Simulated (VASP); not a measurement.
# Mo (Im-3m) in VASP: further runs, part 2 of 2

VASP 6.6.1. The steps go on from the part before.

### 5 Single point, PBEsol

This run uses another cell than the first one, of 15.32 Å³/atom, 1.066 times its volume.

INCAR

```
PREC = Accurate ; ENCUT = 520
EDIFF = 1E-7 ; ISMEAR = 0
SIGMA = 0.1 ; LREAL = False
LASPH = True ; NELM = 60
ALGO = Normal ; ISIF = 2
LWAVE = False ; LCHARG = False
GGA = PS ; NBANDS = 13
```

KPOINTS

```
Automatic mesh
0
Gamma
  18 18 18
```

POSCAR

```
Mo
1.0
   -1.5646648365      1.5646648365      1.5646648365
    1.5646648365     -1.5646648365      1.5646648365
    1.5646648365      1.5646648365     -1.5646648365
Mo
1
Direct
    0.0000000000      0.0000000000      0.0000000000
```

Potentials or basis: VASP PAW PBE potentials, release 64 (Mo_sv).

Launch:

```sh
$ cat potpaw_PBE.64/Mo_sv/POTCAR > POTCAR
$ mpirun -np 1 vasp_std > vasp.out
```

OUTCAR:

```text
PREC = Accurate
   ENCUT = 520
   EDIFF = 1E-7
   ISMEAR = 0
   LREAL = False
   LASPH = True
   NELM = 60
   ISIF = 2
   GGA = PS

 ion  position               nearest neighbor table
   1  0.000  0.000  0.000-

  LATTYP: Found a body centered cubic cell.
 ALAT       =     3.1293296730

  Lattice vectors:

 A1 = (  -1.5646648365,   1.5646648365,   1.5646648365)
 A2 = (   1.5646648365,  -1.5646648365,   1.5646648365)
 A3 = (   1.5646648365,   1.5646648365,  -1.5646648365)

Analysis of symmetry for initial positions (statically):
=====================================================================
 Subroutine PRICEL returns:
 Original cell was already a primitive cell.

 Routine SETGRP: Setting up the symmetry group for a
 body centered cubic supercell.

 Subroutine GETGRP returns: Found 48 space group operations
[... 9 lines left out ...]

 Routine SETGRP: Setting up the symmetry group for a
 body centered cubic supercell.

 Subroutine GETGRP returns: Found 48 space group operations
[... 11 lines left out ...]
                                     Primitive cell

  volume of cell :      15.3223

  direct lattice vectors                    reciprocal lattice vectors
    -1.564664836  1.564664836  1.564664836     0.000000000  0.319557255  0.319557255
     1.564664836 -1.564664836  1.564664836     0.319557255  0.000000000  0.319557255
     1.564664836  1.564664836 -1.564664836     0.319557255  0.319557255  0.000000000

  length of vectors
     2.710078994  2.710078994  2.710078994     0.451922204  0.451922204  0.451922204

  position of ions in fractional coordinates (direct lattice)
     0.000000000  0.000000000  0.000000000

  ion indices of the primitive-cell ions
   primitive index   ion index
                 1           1

----------------------------------------------------------------------------------------
[... 87 lines left out ...]
   IALGO  =     38    algorithm
   IMIX   =      4    mixing-type and parameters
     AMIX     =   0.40;   BMIX     =  1.00
     AMIX_MAG =   1.60;   BMIX_MAG =  1.00
  volume/ion in A,a.u.               =      15.32       103.40
  Fermi-wavevector in a.u.,A,eV,Ry     =   1.588582  3.001984 34.335546  2.523591
  Thomas-Fermi vector in A             =   2.687563
   LORBIT       =      0    0 simple, 1 ext, 2 COOP (PROOUT), +10 PAW based schemes
   GGA     = PS    functional components
   LHFCALC =     F    Hartree Fock is set to
   AEXX    =    0.0000 exact exchange contribution
   IVDW    =     0    specifies the selected vdW correction
   LEPSILON=     F    determine dielectric tensor
   LRPA    =     F    only Hartree local field effects (RPA)
 non-spin polarized calculation
 Gauss-broadening in eV      SIGMA  =   0.10
  energy-cutoff  :      520.00
  volume of cell :       15.32
 maximum number of plane-waves:       426
   NGX =  9   NGY =  9   NGZ =  9

 number of electron      13.9999998 magnetization

 Free energy of the ion-electron system (eV)
  ---------------------------------------------------
  ext. energy  EPLUGINS =         0.00000000
  ---------------------------------------------------
  free energy    TOTEN  =       -11.77799117 eV

  energy without entropy =      -11.77567776  energy(sigma->0) =      -11.77683447

 E-fermi :  12.8083     XC(G=0): -13.6419

 val. band max:       12.8069182049   @ k =  -0.3889   0.4444   0.2778
 cond. band min:      12.8127515070   @ k =   0.3889   0.1111  -0.0000
 fundamental gap:      0.0058333022
 Fermi energy:        12.8083377188

 k-point     1 :       0.0000    0.0000    0.0000
  band No.  band energies     occupation
      1     -48.4078      2.00000
      2     -21.6471      2.00000
      3     -21.6471      2.00000
      4     -21.6471      2.00000
      5       5.4384      2.00000
      6      11.3832      2.00000
      7      11.3832      2.00000
      8      11.3832      2.00000
      9      14.4729      0.00000
     10      14.4729      0.00000
     11      27.6261      0.00000
     12      27.6261      0.00000
     13      27.6261      0.00000
[... 354 lines left out ...]
  band No.  band energies     occupation
      1     -48.1186      2.00000
      2     -23.0564      2.00000
      3     -22.1666      2.00000
      4     -21.7258      2.00000
      5       7.7419      2.00000
      6       9.4452      2.00000
      7      12.8128      0.95023
      8      14.3891      0.00000
      9      15.5672      0.00000
     10      18.3550      0.00000
     11      24.7533      0.00000
     12      25.6555      0.00000
     13      30.0138      0.00000

 [... further k-points ...]
[... 5 lines left out ...]
  --------------------------------------------------------------------------------------
  -------------------------------------------------------------------------------------
  Total        0.0523907      0.0523907      0.0523907     -0.0000000      0.0000000      0.0000000
  in kB        5.4782422      5.4782422      5.4782422     -0.0000000      0.0000000      0.0000000
  external PRESSURE =       5.4782422 kB  Pullay stress =       0.0000000 kB

 VOLUME and BASIS-vectors are now :
 -----------------------------------------------------------------------------
  energy-cutoff  :      520.00
  volume of cell :       15.32
      direct lattice vectors                 reciprocal lattice vectors
    -1.564664836  1.564664836  1.564664836     0.000000000  0.319557255  0.319557255
     1.564664836 -1.564664836  1.564664836     0.319557255  0.000000000  0.319557255
     1.564664836  1.564664836 -1.564664836     0.319557255  0.319557255  0.000000000

 POSITION                                       TOTAL-FORCE (eV/Angst)
 -----------------------------------------------------------------------------------
      0.00000      0.00000      0.00000        -0.000000      0.000000     -0.000000
 -----------------------------------------------------------------------------------
    total drift:                                0.000000      0.000000      0.000000

  FREE ENERGIE OF THE ION-ELECTRON SYSTEM (eV)
  ---------------------------------------------------
  free  energy   TOTEN  =       -11.7779911719 eV

  energy  without entropy=      -11.7756777635  energy(sigma->0) =      -11.77683447
```

OSZICAR:

```text
N       E                     dE             d eps       ncg     rms          rms(c)
DAV:   1     0.911759900145E+02    0.91176E+02   -0.81088E+03  5125   0.111E+03
DAV:   2    -0.113288268828E+02   -0.10250E+03   -0.98483E+02  5865   0.312E+02
DAV:   3    -0.125244605307E+02   -0.11956E+01   -0.11918E+01  5580   0.334E+01
DAV:   4    -0.125271123290E+02   -0.26518E-02   -0.26517E-02  5770   0.191E+00
DAV:   5    -0.125271290710E+02   -0.16742E-04   -0.16743E-04  5715   0.134E-01    0.166E+01
DAV:   6    -0.118782706704E+02    0.64886E+00   -0.77227E-01  5225   0.108E+01    0.455E+00
DAV:   7    -0.117839205147E+02    0.94350E-01   -0.15129E-01  5640   0.452E+00    0.943E-01
DAV:   8    -0.117779733031E+02    0.59472E-02   -0.40087E-03  5265   0.810E-01    0.209E-01
DAV:   9    -0.117779840061E+02   -0.10703E-04   -0.86867E-05  5930   0.113E-01    0.910E-02
DAV:  10    -0.117779910360E+02   -0.70300E-05   -0.86556E-06  5310   0.342E-02    0.523E-03
DAV:  11    -0.117779912582E+02   -0.22214E-06   -0.84852E-08  4249   0.320E-03    0.921E-04
DAV:  12    -0.117779911719E+02    0.86333E-07   -0.75662E-09  2700   0.112E-03
   1 F= -.11777991E+02 E0= -.11776834E+02  d E =-.231341E-02
```

Wall time 25 s (1 thread of Intel Xeon Platinum 8259CL at 2.50GHz (Skylake/Cascade Lake), shared host); peak memory 0.15 GiB.

What came out:

| Property | Result |
| --- | --- |
| Free energy | -11.7780 eV |
| Pressure | 0.5 GPa |
| Band gap on the k mesh | zero (band 7 reaches 16.92 eV, above the bottom of band 8 at 11.38 eV) |

Caveat: the PAW data sets were made with another functional, which shifts forces and pressure a little.

### 6 Relaxation of cell and atoms, PBEsol

This run uses another cell than the first one, of 15.30 Å³/atom, 1.064 times its volume.

INCAR

```
SYSTEM = Mo
PREC = Accurate
ENCUT = 600
EDIFF = 1E-6
ISMEAR = 0
SIGMA = 0.1
LREAL = .FALSE.
LASPH = .TRUE.
NELM = 100
ALGO = Normal
ISIF = 3
LWAVE = .FALSE.
LCHARG = .FALSE.
GGA = PS
IBRION = 2
NSW = 80
EDIFFG = -0.01
```

KPOINTS

```
Automatic mesh
0
G
  18 18 18
  0 0 0
```

POSCAR

```
Mo
1.0
   -1.5637700161      1.5637700161      1.5637700161
    1.5637700161     -1.5637700161      1.5637700161
    1.5637700161      1.5637700161     -1.5637700161
Mo
1
Direct
    0.0000000000      0.0000000000      0.0000000000
```

Potentials or basis: VASP PAW PBE potentials, release 64 (Mo_sv).

Launch:

```sh
$ cat potpaw_PBE.64/Mo_sv/POTCAR > POTCAR
$ mpirun -np 1 vasp_std > vasp.out
```

Wall time 27 s (1 thread of Intel Xeon Platinum 8488C (Sapphire Rapids), shared host); peak memory 0.17 GiB.

Results (log left out):

| Item | Value |
| --- | --- |
| Free energy | -11.7781 eV |
| Relaxed volume | 15.35 Å³/atom |
| Relaxed cell | a = 2.712 Å, b = 2.712 Å, c = 2.712 Å, α = 109.47°, β = 109.47°, γ = 109.47° |
| Space group after relaxing (to 0.05 Å) | Im-3m (No. 229) |
| Energy gained by relaxing | 0.1 meV/atom |
| Ionic steps | 3 |
| Pressure after relaxing | 0.0 GPa |
| Band gap on the k mesh | zero (band 7 reaches 16.88 eV, above the bottom of band 8 at 11.36 eV) |

Step by step:
| step | energy change (eV) | largest force (eV/Å) | pressure (GPa) | volume (Å³) |
| --- | --- | --- | --- | --- |
| 1 | 0.0000 | 0.0000 | 0.95 | 15.30 |
| 2 | 0.0011 | 0.0000 | -2.67 | 15.50 |
| 3 | -0.0001 | 0.0000 | 0.00 | 15.35 |

Final structure:
```
Mo
1.0
    -1.56549    1.56549    1.56549
     1.56549   -1.56549    1.56549
     1.56549    1.56549   -1.56549
Mo
1
Cartesian
  0.0000 0.0000 0.0000
```

Levels at points of the mesh, in eV from the Fermi level:
```csv
k point,band 5,band 6,band 7,band 8,band 9,band 10
"(0.00, 0.00, 0.00)",-7.36,-1.42,-1.42,-1.42,1.66,1.66
"(0.50, 0.00, 0.00)",-5.48,-3.52,1.66,1.71,2.35,4.89
"(0.50, 0.50, 0.50)",-5.63,-5.63,4.10,4.10,4.10,9.15
```

Caveat: the PAW data sets were made with another functional, which shifts forces and pressure a little.

### 7 Summary

```tsv
task	cell	k mesh	cutoff (eV)	gap on the mesh (eV)	pressure (GPa)	relaxed volume (Å³/atom)
single point	a = 2.653 Å, angles 109.5°, 1 atom	8 × 8 × 8	520	none	21.4	-
single point	a = 2.709 Å, angles 109.5°, 1 atom	10 × 10 × 10	520	none	0.5	-
relaxation of cell and atoms	relaxed from a = 2.653 Å, angles 109.5°, 1 atom	10 × 10 × 10	600	none	-0.1	15.33
single point	a = 2.710 Å, angles 109.5°, 1 atom	18 × 18 × 18	520	none	0.5	-
relaxation of cell and atoms	relaxed from a = 2.709 Å, angles 109.5°, 1 atom	18 × 18 × 18	600	none	0.0	15.35
```

Alike in all rows: level PBEsol; potentials or basis VASP PAW PBE potentials, release 64 (Mo_sv); no spin polarisation; smearing gaussian 0.1 eV.

Caveats: some runs use coarse meshes; the PAW data sets were made with another functional, which shifts forces and pressure a little.

Total energies depend on the potentials used, so only differences within one code and one set of settings carry meaning.
